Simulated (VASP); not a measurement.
**I: electric field gradients with LDA**

The system is I.

```
I
1.0
     0.00000    3.48977    3.48977
     3.48977    0.00000    3.48977
     3.48977    3.48977    0.00000
I
2
Direct
  0.71750 0.92750 0.92750
  0.28250 0.07250 0.07250
```

This cell differs from its parent crystal: shortest bond scaled by 0.58.

```yaml
Program: VASP 6.6.1
Task: electric field gradients
Functional: LDA
Potentials_or_basis: VASP PAW LDA potentials, release 64 (I)
Cutoff: 520 eV
k_mesh: 8 × 8 × 8
Occupations: fermi-dirac, width 0.05 eV
Spin: no spin polarisation
Dipole_correction: no
Further_INCAR_settings: ALGO = Normal; EDIFF = 1e-08; NBANDS = 14
```

| Quantity | Value |
| --- | --- |
| Pressure | 95.6 GPa |
| Largest force | 84.230 eV/Å |
| Band gap on the k mesh | 0.68 eV (least direct gap 1.29 eV) |
| Largest electric field gradient by atom | I +188.5 V/Å² |

Forces in eV/Å, atoms in the order of the input:
```
I   -48.630  48.630  48.630
I    48.630 -48.630 -48.630
```

Stress tensor (GPa, compression positive):
```
 95.62 -94.08 -94.08
-94.08  95.62  94.08
-94.08  94.08  95.62
```

Levels at points of the mesh, in eV from the valence-band top:
| k point | band 5 | band 6 | band 7 | band 8 | band 9 | band 10 |
| --- | --- | --- | --- | --- | --- | --- |
| (0.00, 0.00, 0.00) | -7.20 | -1.88 | -1.88 | 1.53 | 3.25 | 4.06 |
| (0.50, 0.00, 0.00) | -4.61 | -0.46 | -0.46 | 0.82 | 3.53 | 3.53 |
| (0.00, 0.50, 0.00) | -6.54 | -2.38 | -0.58 | 2.74 | 2.94 | 3.83 |
| (0.50, 0.50, 0.00) | -5.84 | -1.98 | 0.00 | 1.62 | 3.55 | 5.01 |

Electric field gradients, principal values (V/Å²):
```csv
atom,least,middle,greatest (by size)
1 I,-94.231,-94.231,188.463
2 I,-94.231,-94.231,188.463
```

Wall time 51 s on 1 thread of Intel Xeon 8481C (shared host), peak memory 0.22 GiB.

Caveat: the cell differs from its parent crystal (shortest bond scaled by 0.58); atoms lie so close that the PAW spheres overlap strongly, which falsifies energies and pressures; the cell stands under pressure; without QUAD_EFG the Cq values of the log hold for a quadrupole moment of 1 mb, not for the nuclei; spin-orbit coupling is left out, which moves the levels of the heavy elements; forces of over 1 eV/Å act on the atoms, so gaps and moduli don't describe the material at rest. A k mesh can miss the band edges.
